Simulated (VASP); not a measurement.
Runs of VASP 6.6.1 on WC. The structure is that of space group P-6m2 (No. 187), or close to it. The cells are those of the table. 

```csv
task,level,potentials or basis,U,cell,k mesh,cutoff (eV),grid for exact exchange (PRECFOCK),share of exact exchange,gap on the mesh (eV),pressure (GPa)
single point,r2SCAN,"VASP PAW PBE potentials, release 64 (W_sv, C_h)",-,"a = 2.945, b = 2.945, c = 2.874 Å, angles 90.0, 90.0, 120.0°, 2 atoms",10 × 10 × 9,1430,-,-,none,-11.9
single point,r2SCAN+rVV10,"VASP PAW PBE potentials, release 64 (W_sv, C_h)",-,"a = 2.867, b = 2.867, c = 2.798 Å, angles 90.0, 90.0, 120.0°, 2 atoms",10 × 10 × 9,1430,-,-,none,20.4
relaxation of cell and atoms,PBEsol+U,"VASP PAW PBE potentials, release 64 (W_sv, C_h)",W d U = 3.5 eV,"relaxed from a = 2.906, b = 2.907, c = 2.837 Å, angles 90.0, 90.0, 120.0°, 2 atoms",10 × 10 × 9,1300,-,-,none,0.1
single point,r2SCAN,"VASP PAW PBE potentials, release 64 (W_sv, C)",-,"a = 2.887, b = 2.887, c = 2.818 Å, angles 90.0, 90.0, 120.0°, 2 atoms",10 × 10 × 9,660,-,-,none,(a)
single point,B3LYP,"VASP PAW PBE potentials, release 64 (W_sv, C_h)",-,"a = 2.936, b = 2.936, c = 2.842 Å, angles 90.0, 90.0, 120.0°, 2 atoms",5 × 5 × 5,1000,Normal,0.2,none,(b)
single point,PBE+U,"VASP PAW PBE potentials, release 64 (W_sv, C_h)",W d U = 1.0 eV,"a = 2.923, b = 2.923, c = 2.845 Å, angles 90.0, 90.0, 120.0°, 2 atoms",10 × 10 × 9,1300,-,-,none,2.9
```

Alike in all rows: no spin polarisation; smearing fermi-dirac 0.05 eV.

**Question.** Estimate the missing entries.

**Answer.** (a) 12.0; (b) 1.5.

Caveats: some runs use coarse meshes; spin-orbit coupling is left out, which moves the levels of the heavy elements; the PAW data sets were made with another functional, which shifts forces and pressure a little (at least some runs); the cell stands under pressure (at least some runs); U without spin polarisation on a metal has little footing (at least some runs); the U is typed as a test and isn't derived for this compound (at least some runs); the cell stands under tension (at least some runs).

A k mesh can miss the band edges, and the runs leave out spin-orbit coupling on W.

A gap of «none» marks levels without a gap at the run's occupations.

Timing: 6 timed runs behind this (inputs of 2 atoms) needed 58 s to 13 min of wall time each (median 2.6 min), on one MPI rank of various AMD EPYC and Intel Xeon processors. Among them: PBE+U single point, 71 s; PBEsol+U cell relaxation, 91 s; r2SCAN single point (2 runs), 58 s to 3.6 min each; B3LYP single point, 13 min. Launch command: `mpirun -np 1 vasp_std > vasp.out`. The times give a sense of scale, and aren't a controlled comparison. The hosts were shared with other jobs.
